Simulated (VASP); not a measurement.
DyO, 2 atoms in the cell. It takes space group F-43m (No. 216, cubic). Conventional cell: a = 5.052 Å, b = 5.052 Å, c = 5.052 Å, α = 90.00°, β = 90.00°, γ = 90.00°. Within 2.9 Å of Dy (site symmetry -43m) lie 4 O at 2.19 Å. Within 2.9 Å of O (site symmetry -43m) lie 4 Dy at 2.19 Å. 

* Program: VASP 6.6.1
* Task: single point
* Functional: PBE
* Potentials or basis: VASP PAW PBE potentials, release 64 (Dy, O)
* Cutoff: 600 eV
* k mesh: 9 × 9 × 9
* Occupations: fermi-dirac, width 0.05 eV
* Spin: collinear spin, ferromagnetic start
* Starting moments: [6.5, 0.0] μB
* Dipole correction: no
* Further INCAR settings: ALGO = Normal; EDIFF = 1e-06; NBANDS = 24

Potentials or basis: VASP PAW PBE potentials, release 64 (Dy, O).

Run with:

```sh
$ cat potpaw_PBE.64/Dy/POTCAR potpaw_PBE.64/O/POTCAR > POTCAR
$ mpirun -np 1 vasp_std > vasp.out
```

Hardware: 1 thread of Intel Xeon 8481C, with other jobs on the host.

Problem. Estimate the wall time of this run.

Solution. Wall time 7.2 min on 1 thread of Intel Xeon 8481C (shared host), peak memory 0.24 GiB. Counts: scf iterations 46, k points 35.
